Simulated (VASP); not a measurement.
# Co (Pm-3m) in VASP: a series of runs, part 2 of 2

VASP 6.6.1.

## 3. Single point, PBE (volume scaled by 1.08)

INCAR reads:

```
PREC = Accurate
ENCUT = 520
EDIFF = 1E-7
ISMEAR = -1
SIGMA = 0.1
LREAL = False
LASPH = True
NELM = 100
ALGO = Normal
ISIF = 2
LWAVE = False
LCHARG = True
GGA = PE
LELF = True
LVHAR = True
NBANDS = 10
```

KPOINTS reads:

```
regular mesh
0
Gamma
  15 15 15
```

POSCAR reads:

```
Co
1.0
    2.3442449979      0.0000000000      0.0000000000
    0.0000000000      2.3442449979      0.0000000000
    0.0000000000      0.0000000000      2.3442449979
Co
1
Direct
    0.0000000000      0.0000000000      0.0000000000
```

Potentials or basis: VASP PAW PBE potentials, release 64 (Co).

Command:

```
cat potpaw_PBE.64/Co/POTCAR > POTCAR
mpirun -np 1 vasp_std > vasp.out
```

OUTCAR:

```text
PREC = Accurate
   ENCUT = 520
   EDIFF = 1E-7
   ISMEAR = -1
   LREAL = False
   LASPH = True
   NELM = 100
   ISIF = 2
   GGA = PE

 ion  position               nearest neighbor table
   1  0.000  0.000  0.000-

  LATTYP: Found a simple cubic cell.
 ALAT       =     2.3442449979

  Lattice vectors:

 A1 = (   2.3442449979,   0.0000000000,   0.0000000000)
 A2 = (   0.0000000000,   2.3442449979,   0.0000000000)
[... 481 lines left out ...]
  band No.  band energies     occupation
      1       3.7835      2.00000
      2       5.3520      2.00000
      3       6.1535      2.00000
      4       7.5031      1.96480
      5       7.6979      1.77679
      6       8.0226      0.47281
      7      16.2425      0.00000
      8      23.5058      0.00000
      9      31.8225      0.00000
     10      32.7330      0.00000

 [... further k-points ...]
[... 5 lines left out ...]
  --------------------------------------------------------------------------------------
  -------------------------------------------------------------------------------------
  Total       -0.9647281     -0.9647281     -0.9647281     -0.0000000      0.0000000     -0.0000000
  in kB     -119.9793508   -119.9793508   -119.9793508     -0.0000000      0.0000000     -0.0000000
  external PRESSURE =    -119.9793508 kB  Pullay stress =       0.0000000 kB

 VOLUME and BASIS-vectors are now :
 -----------------------------------------------------------------------------
  energy-cutoff  :      520.00
  volume of cell :       12.88
      direct lattice vectors                 reciprocal lattice vectors
     2.344244998  0.000000000  0.000000000     0.426576574  0.000000000  0.000000000
     0.000000000  2.344244998  0.000000000     0.000000000  0.426576574  0.000000000
     0.000000000  0.000000000  2.344244998     0.000000000  0.000000000  0.426576574

 POSITION                                       TOTAL-FORCE (eV/Angst)
 -----------------------------------------------------------------------------------
      0.00000      0.00000      0.00000         0.000000      0.000000      0.000000
 -----------------------------------------------------------------------------------
    total drift:                                0.000000      0.000000      0.000000

  FREE ENERGIE OF THE ION-ELECTRON SYSTEM (eV)
  ---------------------------------------------------
  free  energy   TOTEN  =        -6.0122997252 eV

  energy  without entropy=       -5.9065931815  energy(sigma->0) =       -5.95944645
```

OSZICAR:

```text
N       E                     dE             d eps       ncg     rms          rms(c)
DAV:   1     0.242496301956E+02    0.24250E+02   -0.40492E+03  2418   0.101E+03
DAV:   2    -0.621663822877E+01   -0.30466E+02   -0.29482E+02  2450   0.149E+02
DAV:   3    -0.692021963418E+01   -0.70358E+00   -0.69837E+00  2710   0.291E+01
DAV:   4    -0.692976515362E+01   -0.95455E-02   -0.95400E-02  2878   0.306E+00
DAV:   5    -0.693005026697E+01   -0.28511E-03   -0.28510E-03  2936   0.472E-01    0.805E+00
DAV:   6    -0.632296399174E+01    0.60709E+00   -0.13789E+01  2652   0.518E+01    0.438E+00
DAV:   7    -0.602394610746E+01    0.29902E+00   -0.23345E+00  2656   0.204E+01    0.995E-01
DAV:   8    -0.601403061856E+01    0.99155E-02   -0.14397E-02  3496   0.110E+00    0.356E-01
DAV:   9    -0.601228953105E+01    0.17411E-02   -0.26997E-03  3534   0.352E-01    0.467E-02
DAV:  10    -0.601230243296E+01   -0.12902E-04   -0.21155E-05  2574   0.490E-02    0.225E-02
DAV:  11    -0.601229980652E+01    0.26264E-05   -0.41230E-07  2804   0.596E-03    0.201E-03
DAV:  12    -0.601229972515E+01    0.81371E-07   -0.17183E-08  1500   0.101E-03
   1 F= -.60122997E+01 E0= -.59594465E+01  d E =-.105707E+00
```

It took 23 s on 1 thread of Intel Xeon 8259CL, shared host; peak memory 0.13 GiB.

What came out:

* Free energy: -6.0123 eV
* Pressure: -12.0 GPa

Caveat: the cell differs from its parent crystal (volume scaled by 1.08); the run has no spin polarisation. Spin polarisation is off, so any magnetic state and its effect on volume and gap are missing.

## 4. Single point, PBE (volume scaled by 1.12)

INCAR reads:

```
SYSTEM = Co
PREC = Accurate
ENCUT = 520
EDIFF = 1E-6
ISMEAR = -1
SIGMA = 0.1
LREAL = .False.
LASPH = .True.
NELM = 80
ALGO = Normal
ISIF = 2
LWAVE = .False.
LCHARG = .True.
GGA = PE
LELF = .True.
LVHAR = .True.
NBANDS = 10
```

KPOINTS reads:

```
Automatic mesh
0
Gamma
  15 15 15
  0 0 0
```

POSCAR reads:

```
Co
1.0
    2.3728361693      0.0000000000      0.0000000000
    0.0000000000      2.3728361693      0.0000000000
    0.0000000000      0.0000000000      2.3728361693
Co
1
Direct
    0.0000000000      0.0000000000      0.0000000000
```

Command:

```
cat potpaw_PBE.64/Co/POTCAR > POTCAR
mpirun -np 1 vasp_std > vasp.out
```

Wall time 20 s (1 thread of Intel Xeon 8259CL, shared host); peak memory 0.13 GiB.

It converged, with:

| Quantity | Value |
| --- | --- |
| Free energy | -5.9704 eV |
| Pressure | -15.9 GPa |

Levels at points of the mesh, in eV from the Fermi level:
```tsv
k point	band 3	band 4	band 5	band 6	band 7	band 8
(0.00, 0.00, 0.00)	-3.05	0.40	0.40	0.40	18.91	18.91
```

Caveat: the cell differs from its parent crystal (volume scaled by 1.12); the run has no spin polarisation. Spin polarisation is off, so any magnetic state and its effect on volume and gap are missing.

## 5. Single point, PBE

This run uses another cell than the first one, of 11.93 Å³/atom, 0.962 times its volume.

INCAR reads:

```
PREC = Accurate
ENCUT = 520
EDIFF = 1E-6
ISMEAR = -1
SIGMA = 0.1
LREAL = False
LASPH = True
NELM = 80
ALGO = Normal
ISIF = 2
LWAVE = False
LCHARG = False
GGA = PE
NBANDS = 10
```

KPOINTS reads:

```
regular mesh
0
Gamma
  22 22 22
```

POSCAR reads:

```
Co
1.0
    2.2848713188      0.0000000000      0.0000000000
    0.0000000000      2.2848713188      0.0000000000
    0.0000000000      0.0000000000      2.2848713188
Co
1
Direct
    0.0000000000      0.0000000000      0.0000000000
```

Potentials or basis: VASP PAW PBE potentials, release 64 (Co).

Command:

```
cat potpaw_PBE.64/Co/POTCAR > POTCAR
mpirun -np 1 vasp_std > vasp.out
```

OUTCAR:

```text
PREC = Accurate
   ENCUT = 520
   EDIFF = 1E-6
   ISMEAR = -1
   LREAL = False
   LASPH = True
   NELM = 80
   ISIF = 2
   GGA = PE

 ion  position               nearest neighbor table
   1  0.000  0.000  0.000-

  LATTYP: Found a simple cubic cell.
 ALAT       =     2.2848713188

  Lattice vectors:

 A1 = (   2.2848713188,   0.0000000000,   0.0000000000)
 A2 = (   0.0000000000,   2.2848713188,   0.0000000000)
[... 481 lines left out ...]
  band No.  band energies     occupation
      1       1.2493      2.00000
      2       5.4896      2.00000
      3       5.5856      2.00000
      4       9.1817      0.15619
      5       9.2905      0.05550
      6       9.3296      0.03791
      7      26.4972      0.00000
      8      27.1106      0.00000
      9      29.9138      0.00000
     10      34.0317      0.00000

 [... further k-points ...]
[... 5 lines left out ...]
  --------------------------------------------------------------------------------------
  -------------------------------------------------------------------------------------
  Total       -0.0525190     -0.0525190     -0.0525190      0.0000000      0.0000000      0.0000000
  in kB       -7.0540986     -7.0540986     -7.0540986      0.0000000      0.0000000      0.0000000
  external PRESSURE =      -7.0540986 kB  Pullay stress =       0.0000000 kB

 VOLUME and BASIS-vectors are now :
 -----------------------------------------------------------------------------
  energy-cutoff  :      520.00
  volume of cell :       11.93
      direct lattice vectors                 reciprocal lattice vectors
     2.284871319  0.000000000  0.000000000     0.437661409  0.000000000  0.000000000
     0.000000000  2.284871319  0.000000000     0.000000000  0.437661409  0.000000000
     0.000000000  0.000000000  2.284871319     0.000000000  0.000000000  0.437661409

 POSITION                                       TOTAL-FORCE (eV/Angst)
 -----------------------------------------------------------------------------------
      0.00000      0.00000      0.00000         0.000000      0.000000      0.000000
 -----------------------------------------------------------------------------------
    total drift:                               -0.000000      0.000000      0.000000

  FREE ENERGIE OF THE ION-ELECTRON SYSTEM (eV)
  ---------------------------------------------------
  free  energy   TOTEN  =        -6.0538316069 eV

  energy  without entropy=       -5.9589339439  energy(sigma->0) =       -6.00638278
```

OSZICAR:

```text
N       E                     dE             d eps       ncg     rms          rms(c)
DAV:   1     0.243695676815E+02    0.24370E+02   -0.41007E+03  7338   0.103E+03
DAV:   2    -0.619648283641E+01   -0.30566E+02   -0.29442E+02  7392   0.152E+02
DAV:   3    -0.692222697357E+01   -0.72574E+00   -0.71910E+00  8312   0.297E+01
DAV:   4    -0.693163135043E+01   -0.94044E-02   -0.94010E-02  8762   0.299E+00
DAV:   5    -0.693189124526E+01   -0.25989E-03   -0.25989E-03  8714   0.444E-01    0.842E+00
DAV:   6    -0.628224537162E+01    0.64965E+00   -0.11585E+01  8014   0.487E+01    0.368E+00
DAV:   7    -0.606671239370E+01    0.21553E+00   -0.16764E+00  8032   0.181E+01    0.122E+00
DAV:   8    -0.605533522510E+01    0.11377E-01   -0.14991E-02 10692   0.112E+00    0.394E-01
DAV:   9    -0.605382354808E+01    0.15117E-02   -0.20728E-03 10662   0.303E-01    0.491E-02
DAV:  10    -0.605383528465E+01   -0.11737E-04   -0.15377E-05  7948   0.483E-02    0.187E-02
DAV:  11    -0.605383158765E+01    0.36970E-05   -0.38990E-07  5202   0.543E-03    0.221E-03
DAV:  12    -0.605383160687E+01   -0.19228E-07   -0.32739E-08  3960   0.165E-03
   1 F= -.60538316E+01 E0= -.60063828E+01  d E =-.948977E-01
```

stdout:

```text
POSCAR found type information on POSCAR Co
 POSCAR found :  1 types and       1 ions
 scaLAPACK will be used
 LDA part: xc-table for (Slater+PW92), standard interpolation
 POSCAR, INCAR and KPOINTS ok, starting setup
 FFT: planning ... GRIDC
 FFT: planning ... GRID_SOFT
 FFT: planning ... GRID
 WAVECAR not read
 entering main loop
```

Run time: 48 s. Hardware: 1 thread of Intel Xeon 8259CL, shared host; peak memory 0.16 GiB.

What came out:

```yaml
Free_energy: -6.0538 eV
Pressure: -0.7 GPa
```

Levels at points of the mesh, in eV from the Fermi level:
```tsv
k point	band 3	band 4	band 5	band 6	band 7	band 8
(0.00, 0.00, 0.00)	-3.57	0.48	0.48	0.48	20.26	20.26
(0.50, 0.00, 0.00)	-1.14	-0.83	-0.83	0.60	4.83	24.34
(0.50, 0.50, 0.00)	-0.56	-0.56	1.38	5.57	5.57	11.97
(0.50, 0.50, 0.50)	-3.22	1.45	1.45	12.81	12.81	12.81
```

Caveat: the run has no spin polarisation.

## 6. Summary

| cell | k mesh | gap on the mesh (eV) | pressure (GPa) |
| --- | --- | --- | --- |
| a = 2.315 Å, 1 atom | 15 × 15 × 15 | none | -7.0 |
| a = 2.344 Å, 1 atom | 15 × 15 × 15 | none | -12.0 |
| a = 2.373 Å, 1 atom | 15 × 15 × 15 | none | -15.9 |
| a = 2.285 Å, 1 atom | 22 × 22 × 22 | none | -0.7 |

Alike in all rows: task single point; level PBE; potentials or basis VASP PAW PBE potentials, release 64 (Co); no spin polarisation; cutoff (eV) 520; smearing fermi-dirac 0.1 eV.

Caveats: the run has no spin polarisation.

Absolute energies hang on the potentials; compare differences alone.
